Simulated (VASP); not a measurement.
# GaAs (R3m) in VASP: single point with r2SCAN

Aim: the single point of GaAs with r2SCAN.

All numbers are computed with VASP 6.6.1; they aren't measurements. Logs are shortened: lines on timing, memory, paths and dates and some standing lists are left out, and cuts for length are marked.

### Step 1. The cell of the first run

It takes space group R3m (No. 160, trigonal). The conventional cell has a = 4.167 Å, b = 4.167 Å, c = 9.661 Å, α = 90.00°, β = 90.00°, γ = 120.00°. Ga (site symmetry 3m) has 4 As at 2.46 to 2.52 Å within 3.2 Å. Within 3.2 Å of As (site symmetry 3m) lie 4 Ga at 2.46 to 2.52 Å.

### Step 2. Single point, r2SCAN (epitaxial 111 strain +4.0%)

POSCAR

```
GaAs
1.0
   -0.1050533147      2.8413551846      2.8413551846
    2.8413551846     -0.1050533147      2.8413551846
    2.8413551846      2.8413551846     -0.1050533147
Ga As
1 1
Direct
   -0.0021806234     -0.0021806234     -0.0021806234
    0.2521806234      0.2521806234      0.2521806234
```

INCAR.step1

```
SYSTEM = GaAs
ALGO = Normal
EDIFF = 1E-4
ENCUT = 520
GGA = PE
ISMEAR = -1
LASPH = .True.
LCHARG = .False.
LREAL = .False.
LWAVE = .True.
NBANDS = 16
NELM = 100
PREC = Accurate
SIGMA = 0.02
```

INCAR.step2

```
SYSTEM = GaAs
ALGO = Normal
EDIFF = 1E-7
ENCUT = 520
ISIF = 2
ISMEAR = -1
ISTART = 1
LASPH = .True.
LCHARG = .False.
LMIXTAU = .True.
LREAL = .False.
LWAVE = .False.
METAGGA = R2SCAN
NBANDS = 16
NELM = 100
PREC = Accurate
SIGMA = 0.02
```

KPOINTS

```
k-points
0
Gamma
  8 8 8
  0 0 0
```

Potentials or basis: VASP PAW PBE potentials, release 64 (Ga_d, As).

The run is started by

```bash
$ cat potpaw_PBE.64/Ga_d/POTCAR potpaw_PBE.64/As/POTCAR > POTCAR
$ cp INCAR.step1 INCAR
$ mpirun -np 1 vasp_std > vasp.out
$ cp INCAR.step2 INCAR
$ mpirun -np 1 vasp_std > vasp.out
```

OUTCAR:

```text
SYSTEM = GaAs
   EDIFF = 1E-7
   ENCUT = 520
   ISIF = 2
   ISMEAR = -1
   ISTART = 1
   LASPH = .True.
   LREAL = .False.
   METAGGA = R2SCAN
   NELM = 100
   PREC = Accurate

 ion  position               nearest neighbor table
   1  0.998  0.998  0.998-   2 2.46   2 2.52   2 2.52   2 2.52
   2  0.252  0.252  0.252-   1 2.46   1 2.52   1 2.52   1 2.52

  LATTYP: Found a trigonal (rhomboedric) cell.
 ALAT       =     4.0196560511
 COS(alpha) =     0.4627107761

  Lattice vectors:

 A1 = (  -0.1050533147,   2.8413551846,   2.8413551846)
 A2 = (   2.8413551846,  -0.1050533147,   2.8413551846)
 A3 = (   2.8413551846,   2.8413551846,  -0.1050533147)

Analysis of symmetry for initial positions (statically):
=====================================================================
 Subroutine PRICEL returns:
 Original cell was already a primitive cell.

 Routine SETGRP: Setting up the symmetry group for a
 trigonal (rhombohedral) supercell.

 Subroutine GETGRP returns: Found  6 space group operations
 (whereof  6 operations were pure point group operations)
 out of a pool of 12 trial point group operations.

The static configuration has the point symmetry C_3v.

Analysis of symmetry for dynamics (positions and initial velocities):
=====================================================================
 Subroutine PRICEL returns:
 Original cell was already a primitive cell.

 Routine SETGRP: Setting up the symmetry group for a
 trigonal (rhombohedral) supercell.

 Subroutine GETGRP returns: Found  6 space group operations
 (whereof  6 operations were pure point group operations)
 out of a pool of 12 trial point group operations.

The dynamic configuration has the point symmetry C_3v.

 Subroutine INISYM returns: Found  6 space group operations
 (whereof  6 operations are pure point group operations),
 and found     1 'primitive' translations

----------------------------------------------------------------------------------------

                                     Primitive cell

  volume of cell :      48.4214

  direct lattice vectors                    reciprocal lattice vectors
    -0.105053315  2.841355185  2.841355185    -0.166501918  0.172894333  0.172894333
     2.841355185 -0.105053315  2.841355185     0.172894333 -0.166501918  0.172894333
     2.841355185  2.841355185 -0.105053315     0.172894333  0.172894333 -0.166501918

  length of vectors
     4.019656051  4.019656051  4.019656051     0.295817156  0.295817156  0.295817156

  position of ions in fractional coordinates (direct lattice)
     0.997819377  0.997819377  0.997819377
     0.252180623  0.252180623  0.252180623

  ion indices of the primitive-cell ions
   primitive index   ion index
                 1           1
                 2           2

----------------------------------------------------------------------------------------

 KPOINTS: k-points

Automatic generation of k-mesh.
 Grid dimensions read from file:
 generate k-points for:    8    8    8

 Generating k-lattice:

  Cartesian coordinates                     Fractional coordinates (reciprocal lattice)
    -0.020812740  0.021611792  0.021611792     0.125000000  0.000000000  0.000000000
     0.021611792 -0.020812740  0.021611792     0.000000000  0.125000000  0.000000000
     0.021611792  0.021611792 -0.020812740     0.000000000  0.000000000  0.125000000

  Length of vectors
     0.036977145  0.036977145  0.036977145

  Shift w.r.t. Gamma in fractional coordinates (k-lattice)
     0.000000000  0.000000000  0.000000000

 Subroutine IBZKPT returns following result:
 ===========================================

 Found     65 irreducible k-points:

 Following reciprocal coordinates:
            Coordinates               Weight
  0.000000  0.000000  0.000000      1.000000
  0.125000  0.000000 -0.000000      6.000000
  0.250000  0.000000 -0.000000      6.000000
  0.375000  0.000000  0.000000      6.000000
  0.500000  0.000000 -0.000000      3.000000
  0.125000  0.125000  0.000000      6.000000
[... 16 lines left out ...]
  0.250000  0.125000  0.125000      6.000000
  0.375000  0.125000  0.125000      6.000000
 [... further k-points ...]
   k-points           NKPTS =     65   k-points in BZ     NKDIM =     65   number of bands    NBANDS=     16
   number of dos      NEDOS =    301   number of ions     NIONS =      2
   total plane-waves  NPLWV =  27000
   dimension x,y,z NGX =    30 NGY =   30 NGZ =   30
   dimension x,y,z NGXF=    60 NGYF=   60 NGZF=   60
   ions per type =               1   1
   NGX,Y,Z   is equivalent  to a cutoff of  12.41, 12.41, 12.41 a.u.
   NGXF,Y,Z  is equivalent  to a cutoff of  24.81, 24.81, 24.81 a.u.
 SYSTEM =  GaAs
   PREC   = accura    normal or accurate (medium, high low for compatibility)
   ISTART =      1    job   : 0-new  1-cont  2-samecut
   ICHARG =      0    charge: 1-file 2-atom 10-const
   ISPIN  =      1    spin polarized calculation?
   LNONCOLLINEAR =      F non collinear calculations
   LSORBIT =      F    spin-orbit coupling
   LASPH  =      T    aspherical Exc in radial PAW
   ENCUT  =  520.0 eV  38.22 Ry    6.18 a.u.   7.47  7.47  7.47*2*pi/ulx,y,z
   NELM   =    100;   NELMIN=  2; NELMDL=  0     # of ELM steps
   EDIFF  = 0.1E-06   stopping-criterion for ELM
   LREAL  =      F    real-space projection
   EDIFFG = 0.1E-05   stopping-criterion for IOM
   NSW    =      0    number of steps for IOM
   IBRION =     -1    ionic relax: 0-MD 1-quasi-New 2-CG
   NFREE  =      0    steps in history (QN), initial steepest desc. (CG)
   ISIF   =      2    stress and relaxation
   ISYM   =      2    0-nonsym 1-usesym 2-fastsym
   POTIM  = 0.5000    time-step for ionic-motion
   TEBEG  =    0.0;   TEEND  =   0.0 temperature during run
   PSTRESS=    0.0 pullay stress
   NELECT =      18.0000    total number of electrons
   NUPDOWN=      -1.0000    fix difference up-down
   EMIN   =  10.00;   EMAX   =-10.00  energy-range for DOS
   EFERMI =   0.00;   METHOD = LEGACY
   ISMEAR =    -1;   SIGMA  =   0.02  broadening in eV -4-tet -1-fermi 0-gaus
   EFERMI_NEDOS =   21; number of points for ismear=-14 and -15
   IALGO  =     38    algorithm
   IMIX   =      4    mixing-type and parameters
     AMIX     =   0.40;   BMIX     =  1.00
     AMIX_MAG =   1.60;   BMIX_MAG =  1.00
  volume/ion in A,a.u.               =      24.21       163.38
  Fermi-wavevector in a.u.,A,eV,Ry     =   1.177117  2.224429 18.852304  1.385605
  Thomas-Fermi vector in A             =   2.313469
   LORBIT       =      0    0 simple, 1 ext, 2 COOP (PROOUT), +10 PAW based schemes
   METAGGA = R2SCAN    functional components
   LHFCALC =     F    Hartree Fock is set to
   AEXX    =    0.0000 exact exchange contribution
   IVDW    =     0    specifies the selected vdW correction
   LEPSILON=     F    determine dielectric tensor
   LRPA    =     F    only Hartree local field effects (RPA)
 non-spin polarized calculation
  energy-cutoff  :      520.00
  volume of cell :       48.42
 maximum number of plane-waves:      1325
 NGX is ok and might be reduce to    30
   NGX = 15   NGY = 15   NGZ = 15

 number of electron      18.0000004 magnetization

 Free energy of the ion-electron system (eV)
  ---------------------------------------------------
  ext. energy  EPLUGINS =         0.00000000
  ---------------------------------------------------
  free energy    TOTEN  =       -26.98436688 eV

  energy without entropy =      -26.98436662  energy(sigma->0) =      -26.98436675

 E-fermi :   3.3400     XC(G=0):  -9.9281

 val. band max:        3.1660679633   @ k =   0.0000   0.0000   0.0000
 cond. band min:       3.5138201374   @ k =   0.0000   0.0000   0.0000
 fundamental gap:      0.3477521741
 Fermi energy:         3.3399609007

 k-point     1 :       0.0000    0.0000    0.0000
  band No.  band energies     occupation
      1     -12.0858      2.00000
      2     -12.0823      2.00000
      3     -12.0823      2.00000
      4     -12.0107      2.00000
      5     -12.0107      2.00000
      6      -9.6686      2.00000
[... 8 lines left out ...]
     15      13.5362      0.00000
     16      13.5362      0.00000

 k-point     2 :       0.1250    0.0000   -0.0000
  band No.  band energies     occupation
      1     -12.0940      2.00000
      2     -12.0814      2.00000
      3     -12.0795      2.00000
      4     -12.0111      2.00000
      5     -12.0105      2.00000
      6      -9.5009      2.00000
[... 8 lines left out ...]
     15      12.6776      0.00000
     16      12.9592      0.00000

 k-point     3 :       0.2500    0.0000   -0.0000
  band No.  band energies     occupation
      1     -12.1167      2.00000
      2     -12.0752      2.00000
      3     -12.0732      2.00000
      4     -12.0116      2.00000
      5     -12.0093      2.00000
      6      -9.0357      2.00000
[... 8 lines left out ...]
     15      12.5080      0.00000
     16      12.9348      0.00000

 k-point     4 :       0.3750    0.0000    0.0000
  band No.  band energies     occupation
      1     -12.1375      2.00000
      2     -12.0701      2.00000
      3     -12.0678      2.00000
      4     -12.0112      2.00000
      5     -12.0069      2.00000
      6      -8.4278      2.00000
[... 8 lines left out ...]
     15      13.1877      0.00000
     16      14.1833      0.00000

 k-point     5 :       0.5000    0.0000   -0.0000
  band No.  band energies     occupation
      1     -12.1456      2.00000
      2     -12.0683      2.00000
      3     -12.0658      2.00000
      4     -12.0108      2.00000
      5     -12.0056      2.00000
      6      -8.0954      2.00000
[... 8 lines left out ...]
     15      14.6389      0.00000
     16      14.9091      0.00000

 k-point     6 :       0.1250    0.1250    0.0000
  band No.  band energies     occupation
      1     -12.1015      2.00000
      2     -12.0784      2.00000
      3     -12.0762      2.00000
      4     -12.0130      2.00000
      5     -12.0091      2.00000
      6      -9.4370      2.00000
[... 8 lines left out ...]
     15      12.3708      0.00000
     16      13.7837      0.00000

 k-point     7 :       0.2500    0.1250   -0.0000
  band No.  band energies     occupation
      1     -12.1205      2.00000
      2     -12.0720      2.00000
      3     -12.0703      2.00000
      4     -12.0151      2.00000
      5     -12.0074      2.00000
      6      -9.0617      2.00000
[... 8 lines left out ...]
     15      13.4481      0.00000
     16      13.7997      0.00000

 k-point     8 :       0.3750    0.1250   -0.0000
  band No.  band energies     occupation
      1     -12.1395      2.00000
      2     -12.0667      2.00000
      3     -12.0652      2.00000
      4     -12.0152      2.00000
      5     -12.0057      2.00000
      6      -8.4815      2.00000
[... 8 lines left out ...]
     15      13.5488      0.00000
     16      14.7309      0.00000

 k-point     9 :       0.5000    0.1250   -0.0000
  band No.  band energies     occupation
      1     -12.1492      2.00000
      2     -12.0650      2.00000
      3     -12.0626      2.00000
      4     -12.0133      2.00000
      5     -12.0056      2.00000
      6      -8.0141      2.00000
[... 8 lines left out ...]
     15      14.4009      0.00000
     16      15.1224      0.00000
[... 172 lines left out ...]
 k-point    19 :       0.5000    0.3750    0.0000
  band No.  band energies     occupation
      1     -12.1735      2.00000
      2     -12.0481      2.00000
      3     -12.0442      2.00000
      4     -12.0272      2.00000
      5     -12.0006      2.00000
      6      -7.4929      2.00000
[... 8 lines left out ...]
     15      15.5544      0.00000
     16      16.5042      0.00000

 k-point    20 :      -0.3750    0.3750    0.0000
  band No.  band energies     occupation
      1     -12.1683      2.00000
      2     -12.0516      2.00000
      3     -12.0485      2.00000
      4     -12.0226      2.00000
      5     -12.0037      2.00000
      6      -7.4247      2.00000
[... 8 lines left out ...]
     15      14.1899      0.00000
     16      17.2780      0.00000

 k-point    21 :       0.5000    0.5000    0.0000
  band No.  band energies     occupation
      1     -12.1792      2.00000
      2     -12.0451      2.00000
      3     -12.0394      2.00000
      4     -12.0304      2.00000
      5     -11.9989      2.00000
      6      -7.3411      2.00000
[... 8 lines left out ...]
     15      16.2125      0.00000
     16      16.4119      0.00000

 k-point    22 :       0.1250    0.1250    0.1250
  band No.  band energies     occupation
      1     -12.0987      2.00000
      2     -12.0788      2.00000
      3     -12.0788      2.00000
      4     -12.0108      2.00000
      5     -12.0108      2.00000
      6      -9.4774      2.00000
[... 8 lines left out ...]
     15      12.6099      0.00000
     16      12.6099      0.00000

 k-point    23 :       0.2500    0.1250    0.1250
  band No.  band energies     occupation
      1     -12.1140      2.00000
      2     -12.0756      2.00000
      3     -12.0728      2.00000
      4     -12.0130      2.00000
      5     -12.0088      2.00000
      6      -9.1950      2.00000
[... 8 lines left out ...]
     15      12.6718      0.00000
     16      13.4339      0.00000

 k-point    24 :       0.3750    0.1250    0.1250
  band No.  band energies     occupation
      1     -12.1339      2.00000
      2     -12.0688      2.00000
      3     -12.0678      2.00000
      4     -12.0139      2.00000
      5     -12.0071      2.00000
      6      -8.6605      2.00000
[... 8 lines left out ...]
     15      13.6140      0.00000
     16      14.6241      0.00000

 [... further k-points ...]

------------------------ aborting loop because EDIFF is reached ----------------------------------------

  FORCE on cell =-STRESS in cart. coord.  units (eV):
  Direction    XX          YY          ZZ          XY          YZ          ZX
  --------------------------------------------------------------------------------------
  -------------------------------------------------------------------------------------
  Total       -1.1281003     -1.1281003     -1.1281003      0.5746505      0.5746505      0.5746505
  in kB      -37.3267845    -37.3267845    -37.3267845     19.0141394     19.0141394     19.0141394
  external PRESSURE =     -37.3267845 kB  Pullay stress =       0.0000000 kB

 VOLUME and BASIS-vectors are now :
 -----------------------------------------------------------------------------
  energy-cutoff  :      520.00
  volume of cell :       48.42
      direct lattice vectors                 reciprocal lattice vectors
    -0.105053315  2.841355185  2.841355185    -0.166501918  0.172894333  0.172894333
     2.841355185 -0.105053315  2.841355185     0.172894333 -0.166501918  0.172894333
     2.841355185  2.841355185 -0.105053315     0.172894333  0.172894333 -0.166501918

 POSITION                                       TOTAL-FORCE (eV/Angst)
 -----------------------------------------------------------------------------------
      5.56549      5.56549      5.56549        -0.004601     -0.004601     -0.004601
      1.40658      1.40658      1.40658         0.004601      0.004601      0.004601
 -----------------------------------------------------------------------------------
    total drift:                               -0.005358     -0.005358     -0.005358

  FREE ENERGIE OF THE ION-ELECTRON SYSTEM (eV)
  ---------------------------------------------------
  free  energy   TOTEN  =       -26.9843668789 eV

  energy  without entropy=      -26.9843666246  energy(sigma->0) =      -26.98436675
```

Run time: 2.4 min. Hardware: 1 thread of Intel Xeon Platinum 8375C at 2.90GHz (Ice Lake), shared host; peak memory 0.2 GiB.

What came out:

```yaml
Free_energy: -26.9844 eV
Pressure: -3.7 GPa
Largest_force: 0.008 eV/Å
Band_gap_on_the_k_mesh: 0.35 eV
```

Forces in eV/Å, atoms in the order of the input:
```
Ga  -0.005 -0.005 -0.005
As   0.005  0.005  0.005
```

Stress tensor (GPa, compression positive):
```
-3.73  1.90  1.90
 1.90 -3.73  1.90
 1.90  1.90 -3.73
```

Levels at points of the mesh, in eV from the valence-band top:
| k point | band 5 | band 6 | band 7 | band 8 | band 9 | band 10 | band 11 | band 12 | band 13 | band 14 |
| --- | --- | --- | --- | --- | --- | --- | --- | --- | --- | --- |
| (0.00, 0.00, 0.00) | -15.18 | -12.83 | -0.22 | -0.22 | 0.00 | 0.35 | 3.72 | 3.72 | 4.39 | 7.93 |
| (0.50, 0.00, 0.00) | -15.17 | -11.26 | -6.58 | -1.18 | -1.03 | 1.19 | 4.81 | 5.07 | 8.14 | 10.29 |
| (0.50, 0.50, 0.00) | -15.17 | -10.51 | -6.78 | -2.83 | -2.44 | 1.52 | 2.10 | 9.78 | 10.19 | 11.19 |
| (0.50, 0.50, 0.50) | -15.17 | -10.98 | -6.49 | -1.43 | -1.43 | 0.54 | 4.60 | 4.60 | 7.77 | 10.79 |

Caveat: the cell differs from its parent crystal (epitaxial 111 strain +4.0%); the cell stands under tension; semilocal functionals underestimate gaps, and a narrow one can read as zero; the PAW data sets were made with another functional, which shifts forces and pressure a little.
